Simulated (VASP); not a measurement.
# RbHgF4 (I4/mcm) in VASP: single point with r2SCAN

Aim: the single point of RbHgF4 with r2SCAN.

Program: VASP 6.6.1. These are calculated values, not measurements. Logs are shortened: lines on timing, memory, paths and dates and some standing lists are left out, and cuts for length are marked.

**1. The cell of the first run**

The structure is tetragonal, space group I4/mcm (No. 140). The conventional cell has a = 5.878 Å, b = 5.878 Å, c = 12.756 Å, α = 90.00°, β = 90.00°, γ = 90.00°. Within 2.7 Å of Hg (site symmetry mmm) lie 4 F at 2.05 Å. Rb (site symmetry 422) has 8 F at 2.81 Å within 3.7 Å. Within 3.1 Å of F (site symmetry m) lie 2 Hg at 2.05 to 2.97 Å and 6 F at 2.75 to 3.04 Å and 2 Rb at 2.81 Å.

**2. Single point, r2SCAN**

POSCAR

```
RbHgF4
1.0
    0.0000000000      5.8784601684      0.0000002433
    5.8784601684      0.0000000000      0.0000002433
    2.9392303482      2.9392303482     -6.3780486249
Hg Rb F
2 2 8
Direct
    0.5000000000      0.0000000000      0.0000000000
    0.0000000000      0.5000000000      0.0000000000
    0.2500000000      0.2500000000      0.5000000000
    0.7500000000      0.7500000000      0.5000000000
    0.7907192686      0.2907192686      0.7841415956
    0.2907192686      0.4251391358      0.7841415956
    0.4251391358      0.9251391358      0.7841415956
    0.9251391358      0.7907192686      0.7841415956
    0.7092807314      0.5748608642      0.2158584044
    0.2092807314      0.7092807314      0.2158584044
    0.0748608642      0.2092807314      0.2158584044
    0.5748608642      0.0748608642      0.2158584044
```

INCAR.step1

```
SYSTEM = RbHgF4
PREC = Accurate
ENCUT = 520
ISMEAR = -1
SIGMA = 0.1
LREAL = .False.
LASPH = .True.
NELM = 60
NBANDS = 61
GGA = PE
ALGO = Normal
EDIFF = 1E-4
LWAVE = .True.
LCHARG = .False.
```

INCAR.step2

```
SYSTEM = RbHgF4
PREC = Accurate
ENCUT = 520
EDIFF = 1E-6
ISMEAR = -1
SIGMA = 0.1
LREAL = .False.
LASPH = .True.
NELM = 60
ALGO = Normal
ISIF = 2
LWAVE = .False.
LCHARG = .False.
METAGGA = R2SCAN
LMIXTAU = .True.
NBANDS = 61
ISTART = 1
```

KPOINTS

```
Automatic mesh
0
Gamma
  5 5 5
  0 0 0
```

Potentials or basis: VASP PAW PBE potentials, release 64 (Hg, Rb_sv, F).

Command:

```console
$ cat potpaw_PBE.64/Hg/POTCAR potpaw_PBE.64/Rb_sv/POTCAR potpaw_PBE.64/F/POTCAR > POTCAR
$ cp INCAR.step1 INCAR
$ mpirun -np 1 vasp_std > vasp.out
$ cp INCAR.step2 INCAR
$ mpirun -np 1 vasp_std > vasp.out
```

OUTCAR:

```text
SYSTEM = RbHgF4
   PREC = Accurate
   ENCUT = 520
   EDIFF = 1E-6
   ISMEAR = -1
   LREAL = .False.
   LASPH = .True.
   NELM = 60
   ISIF = 2
   METAGGA = R2SCAN
   ISTART = 1

 ion  position               nearest neighbor table
   1  0.500  0.000  0.000-   5 2.05  10 2.05   7 2.05  12 2.05   3 4.34   4 4.34   3 4.34   4 4.34
                             3 4.34   4 4.34   3 4.34   4 4.34
   2  0.000  0.500  0.000-   6 2.05   8 2.05   9 2.05  11 2.05   4 4.34   3 4.34   4 4.34   3 4.34
                             3 4.34   4 4.34   3 4.34   4 4.34
   3  0.250  0.250  0.500-   8 2.81   9 2.81   5 2.81  10 2.81   7 2.81  12 2.81  11 2.81   6 2.81
                             4 4.16   4 4.16   4 4.16   4 4.16   1 4.34   1 4.34   2 4.34   2 4.34
   4  0.750  0.750  0.500-   6 2.81  11 2.81  10 2.81   5 2.81   7 2.81  12 2.81   9 2.81   8 2.81
                             3 4.16   3 4.16   3 4.16   3 4.16   2 4.34   2 4.34   1 4.34   1 4.34
   5  0.791  0.291  0.784-   1 2.05   3 2.81   4 2.81
   6  0.291  0.425  0.784-   2 2.05   4 2.81   3 2.81
   7  0.425  0.925  0.784-   1 2.05   3 2.81   4 2.81
   8  0.925  0.791  0.784-   2 2.05   3 2.81   4 2.81
   9  0.709  0.575  0.216-   2 2.05   3 2.81   4 2.81
  10  0.209  0.709  0.216-   1 2.05   3 2.81   4 2.81
  11  0.075  0.209  0.216-   2 2.05   4 2.81   3 2.81
  12  0.575  0.075  0.216-   1 2.05   3 2.81   4 2.81

  LATTYP: Found a body centered tetragonal cell.
 ALAT       =     5.8784601684
 C/A-ratio  =     2.1699726410

  Lattice vectors:

 A1 = (  -2.9392303482,   2.9392298202,   6.3780488682)
 A2 = (   2.9392298202,  -2.9392303482,   6.3780488682)
 A3 = (   2.9392303482,   2.9392303482,  -6.3780486249)

Analysis of symmetry for initial positions (statically):
=====================================================================
 Subroutine PRICEL returns:
 Original cell was already a primitive cell.

 Routine SETGRP: Setting up the symmetry group for a
 body centered tetragonal supercell.

 Subroutine GETGRP returns: Found 16 space group operations
 (whereof  8 operations were pure point group operations)
 out of a pool of 16 trial point group operations.

The static configuration has the point symmetry C_4h.
 The point group associated with its full space group is D_4h.

Analysis of symmetry for dynamics (positions and initial velocities):
=====================================================================
 Subroutine PRICEL returns:
 Original cell was already a primitive cell.

 Routine SETGRP: Setting up the symmetry group for a
 body centered tetragonal supercell.

 Subroutine GETGRP returns: Found 16 space group operations
 (whereof  8 operations were pure point group operations)
 out of a pool of 16 trial point group operations.

The dynamic configuration has the point symmetry C_4h.
 The point group associated with its full space group is D_4h.

 Subroutine INISYM returns: Found 16 space group operations
 (whereof  8 operations are pure point group operations),
 and found     1 'primitive' translations

----------------------------------------------------------------------------------------

                                     Primitive cell

  volume of cell :     220.4017

  direct lattice vectors                    reciprocal lattice vectors
     0.000000000  5.878460168  0.000000243    -0.000000003  0.170112572  0.078393887
     5.878460168  0.000000000  0.000000243     0.170112572 -0.000000003  0.078393887
     2.939230348  2.939230348 -6.378048625     0.000000006  0.000000006 -0.156787761

  length of vectors
     5.878460168  5.878460168  7.612992470     0.187306938  0.187306938  0.156787761

  position of ions in fractional coordinates (direct lattice)
     0.500000000  0.000000000  0.000000000
     0.000000000  0.500000000  0.000000000
     0.250000000  0.250000000  0.500000000
     0.750000000  0.750000000  0.500000000
     0.790719269  0.290719269  0.784141596
     0.290719269  0.425139136  0.784141596
     0.425139136  0.925139136  0.784141596
     0.925139136  0.790719269  0.784141596
     0.709280731  0.574860864  0.215858404
     0.209280731  0.709280731  0.215858404
     0.074860864  0.209280731  0.215858404
     0.574860864  0.074860864  0.215858404

  ion indices of the primitive-cell ions
   primitive index   ion index
                 1           1
                 2           2
                 3           3
                 4           4
                 5           5
                 6           6
                 7           7
                 8           8
                 9           9
                10          10
                11          11
                12          12

----------------------------------------------------------------------------------------

 KPOINTS: Automatic mesh

Automatic generation of k-mesh.
 Grid dimensions read from file:
 generate k-points for:    5    5    5

 Generating k-lattice:

  Cartesian coordinates                     Fractional coordinates (reciprocal lattice)
    -0.000000001  0.034022514  0.015678777     0.200000000  0.000000000  0.000000000
     0.034022514 -0.000000001  0.015678777     0.000000000  0.200000000  0.000000000
     0.000000001  0.000000001 -0.031357552     0.000000000  0.000000000  0.200000000

  Length of vectors
     0.037461388  0.037461388  0.031357552

  Shift w.r.t. Gamma in fractional coordinates (k-lattice)
     0.000000000  0.000000000  0.000000000

 Subroutine IBZKPT returns following result:
 ===========================================

 Found     18 irreducible k-points:

 Following reciprocal coordinates:
            Coordinates               Weight
  0.000000  0.000000  0.000000      1.000000
  0.200000  0.000000  0.000000      8.000000
  0.400000  0.000000  0.000000      8.000000
  0.200000  0.200000  0.000000      8.000000
  0.400000  0.200000  0.000000     16.000000
 -0.400000  0.200000  0.000000     16.000000
[... 10 lines left out ...]
 -0.000000 -0.000000  0.400000      2.000000
 -0.200000 -0.000000  0.400000      4.000000
   k-points           NKPTS =     18   k-points in BZ     NKDIM =     18   number of bands    NBANDS=     61
   number of dos      NEDOS =    301   number of ions     NIONS =     12
   total plane-waves  NPLWV = 138240
   dimension x,y,z NGX =    48 NGY =   48 NGZ =   60
   dimension x,y,z NGXF=    96 NGYF=   96 NGZF=  120
   ions per type =               2   2   8
   NGX,Y,Z   is equivalent  to a cutoff of  13.57, 13.57, 13.10 a.u.
   NGXF,Y,Z  is equivalent  to a cutoff of  27.15, 27.15, 26.20 a.u.
 SYSTEM =  RbHgF4
   PREC   = accura    normal or accurate (medium, high low for compatibility)
   ISTART =      1    job   : 0-new  1-cont  2-samecut
   ICHARG =      0    charge: 1-file 2-atom 10-const
   ISPIN  =      1    spin polarized calculation?
   LNONCOLLINEAR =      F non collinear calculations
   LSORBIT =      F    spin-orbit coupling
   LASPH  =      T    aspherical Exc in radial PAW
   ENCUT  =  520.0 eV  38.22 Ry    6.18 a.u.  10.93 10.93 14.16*2*pi/ulx,y,z
   NELM   =     60;   NELMIN=  2; NELMDL=  0     # of ELM steps
   EDIFF  = 0.1E-05   stopping-criterion for ELM
   LREAL  =      F    real-space projection
   EDIFFG = 0.1E-04   stopping-criterion for IOM
   NSW    =      0    number of steps for IOM
   IBRION =     -1    ionic relax: 0-MD 1-quasi-New 2-CG
   NFREE  =      0    steps in history (QN), initial steepest desc. (CG)
   ISIF   =      2    stress and relaxation
   ISYM   =      2    0-nonsym 1-usesym 2-fastsym
   POTIM  = 0.5000    time-step for ionic-motion
   TEBEG  =    0.0;   TEEND  =   0.0 temperature during run
   PSTRESS=    0.0 pullay stress
   NELECT =      98.0000    total number of electrons
   NUPDOWN=      -1.0000    fix difference up-down
   EMIN   =  10.00;   EMAX   =-10.00  energy-range for DOS
   EFERMI =   0.00;   METHOD = LEGACY
   ISMEAR =    -1;   SIGMA  =   0.10  broadening in eV -4-tet -1-fermi 0-gaus
   EFERMI_NEDOS =   21; number of points for ismear=-14 and -15
   IALGO  =     38    algorithm
   IMIX   =      4    mixing-type and parameters
     AMIX     =   0.40;   BMIX     =  1.00
     AMIX_MAG =   1.60;   BMIX_MAG =  1.00
  volume/ion in A,a.u.               =      18.37       123.95
  Fermi-wavevector in a.u.,A,eV,Ry     =   1.249526  2.361261 21.242973  1.561314
  Thomas-Fermi vector in A             =   2.383562
   LORBIT       =      0    0 simple, 1 ext, 2 COOP (PROOUT), +10 PAW based schemes
   METAGGA = R2SCAN    functional components
   LHFCALC =     F    Hartree Fock is set to
   AEXX    =    0.0000 exact exchange contribution
   IVDW    =     0    specifies the selected vdW correction
   LEPSILON=     F    determine dielectric tensor
   LRPA    =     F    only Hartree local field effects (RPA)
 non-spin polarized calculation
  energy-cutoff  :      520.00
  volume of cell :      220.40
 maximum number of plane-waves:      5956
 NGX is ok and might be reduce to    48

 number of electron      98.0000007 magnetization

 Free energy of the ion-electron system (eV)
  ---------------------------------------------------
  ext. energy  EPLUGINS =         0.00000000
  ---------------------------------------------------
  free energy    TOTEN  =      -173.68632932 eV

  energy without entropy =     -173.41375272  energy(sigma->0) =     -173.55004102

 E-fermi :  -2.1548     XC(G=0):  -9.1001

 val. band max:       -2.1552178656   @ k =   0.4000   0.0000   0.0000
 cond. band min:      -2.1527251172   @ k =  -0.0000  -0.0000   0.4000
 fundamental gap:      0.0024927484
 Fermi energy:        -2.1547836084

 k-point     1 :       0.0000    0.0000    0.0000
  band No.  band energies     occupation
      1     -26.4106      2.00000
      2     -26.2811      2.00000
      3     -24.9701      2.00000
      4     -24.8519      2.00000
      5     -24.7812      2.00000
      6     -24.7812      2.00000
[... 1141 lines left out ...]
     60       8.5118      0.00000
     61       9.4262      0.00000

------------------------ aborting loop because EDIFF is reached ----------------------------------------

  FORCE on cell =-STRESS in cart. coord.  units (eV):
  Direction    XX          YY          ZZ          XY          YZ          ZX
  --------------------------------------------------------------------------------------
  -------------------------------------------------------------------------------------
  Total        1.0454425      1.0454425      1.8658116      0.0000000     -0.0000000     -0.0000000
  in kB        7.5996877      7.5996877     13.5632373      0.0000000     -0.0000002     -0.0000002
  external PRESSURE =       9.5875375 kB  Pullay stress =       0.0000000 kB

 VOLUME and BASIS-vectors are now :
 -----------------------------------------------------------------------------
  energy-cutoff  :      520.00
  volume of cell :      220.40
      direct lattice vectors                 reciprocal lattice vectors
     0.000000000  5.878460168  0.000000243    -0.000000003  0.170112572  0.078393887
     5.878460168  0.000000000  0.000000243     0.170112572 -0.000000003  0.078393887
     2.939230348  2.939230348 -6.378048625     0.000000006  0.000000006 -0.156787761

 POSITION                                       TOTAL-FORCE (eV/Angst)
 -----------------------------------------------------------------------------------
      0.00000      2.93923      0.00000         0.000000      0.000000      0.000000
      2.93923      0.00000      0.00000         0.000000      0.000000      0.000000
      2.93923      2.93923     -3.18902         0.000000      0.000000      0.000000
      5.87846      5.87846     -3.18902         0.000000      0.000000      0.000000
      4.01375      6.95298     -5.00129         0.147571      0.147571      0.185194
      4.80394      4.01375     -5.00129        -0.147571      0.147571      0.185194
      7.74317      4.80394     -5.00129        -0.147571     -0.147571      0.185194
      6.95298      7.74317     -5.00129         0.147571     -0.147571      0.185194
      4.01375      4.80394     -1.37676         0.147571     -0.147571     -0.185194
      4.80394      1.86471     -1.37676        -0.147571     -0.147571     -0.185194
      1.86471      1.07452     -1.37676        -0.147571      0.147571     -0.185194
      1.07452      4.01375     -1.37676         0.147571      0.147571     -0.185194
 -----------------------------------------------------------------------------------
    total drift:                                0.000000      0.000000     -0.000000

  FREE ENERGIE OF THE ION-ELECTRON SYSTEM (eV)
  ---------------------------------------------------
  free  energy   TOTEN  =      -173.6863293169 eV

  energy  without entropy=     -173.4137527226  energy(sigma->0) =     -173.55004102
```

Run time: 28 min. Hardware: 1 thread of Intel Xeon 8481C, shared host; peak memory 0.51 GiB.

Results:

```
Free energy            : -173.6863 eV
Pressure               : 1.0 GPa
Largest force          : 0.279 eV/Å
Band gap on the k mesh : zero (bands 49 and 50 overlap by 0.07 eV)
```

Forces on the atoms (eV/Å):
```
Hg   0.000  0.000  0.000
Hg   0.000  0.000  0.000
Rb   0.000  0.000  0.000
Rb   0.000  0.000  0.000
F    0.148  0.148  0.185
F   -0.148  0.148  0.185
F   -0.148 -0.148  0.185
F    0.148 -0.148  0.185
F    0.148 -0.148 -0.185
F   -0.148 -0.148 -0.185
F   -0.148  0.148 -0.185
F    0.148  0.148 -0.185
```

Caveat: the PAW data sets were made with another functional, which shifts forces and pressure a little; spin-orbit coupling is left out, which moves the levels of the heavy elements.
